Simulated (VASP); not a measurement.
Runs of VASP 6.6.1 on Pb. The structure is that of space group Fm-3m (No. 225), or close to it. The cells are those of the table. 

| task | cell | gap on the mesh (eV) | pressure (GPa) |
| --- | --- | --- | --- |
| electric field gradients | a = 3.634 Å, angles 60.0°, 1 atom | none | -2.0 |
| single point | a = 3.492 Å, angles 60.0°, 1 atom | none | 2.7 |
| single point | a = 3.564 Å, angles 60.0°, 1 atom | none | -0.1 |
| single point | a = 3.600 Å, angles 60.0°, 1 atom | none | (a) |
| single point | a = 3.634 Å, angles 60.0°, 1 atom | none | -2.0 |
| electric field gradients | a = 3.528 Å, angles 60.0°, 1 atom | none | 1.2 |
| electric field gradients | a = 3.564 Å, angles 60.0°, 1 atom | none | -0.1 |

Alike in all rows: level PBE; potentials or basis VASP PAW PBE potentials, release 64 (Pb_d); no spin polarisation; k mesh 13 × 13 × 13; cutoff (eV) 520; smearing fermi-dirac 0.05 eV.

Fill in the values left out.

(a) -1.1.

Caveats: spin-orbit coupling is left out, which moves the levels of the heavy elements.

A k mesh can miss the band edges, and the runs leave out spin-orbit coupling on Pb.

A gap of «none» marks levels without a gap at the run's occupations.

Cost: 7 timed runs behind this took 12 to 16 s of wall time each (median 14 s), on one MPI rank of Intel Xeon 6975P-C (Granite Rapids). Launch command: `mpirun -np 1 vasp_std > vasp.out`. The hosts were shared, so the times are rough.
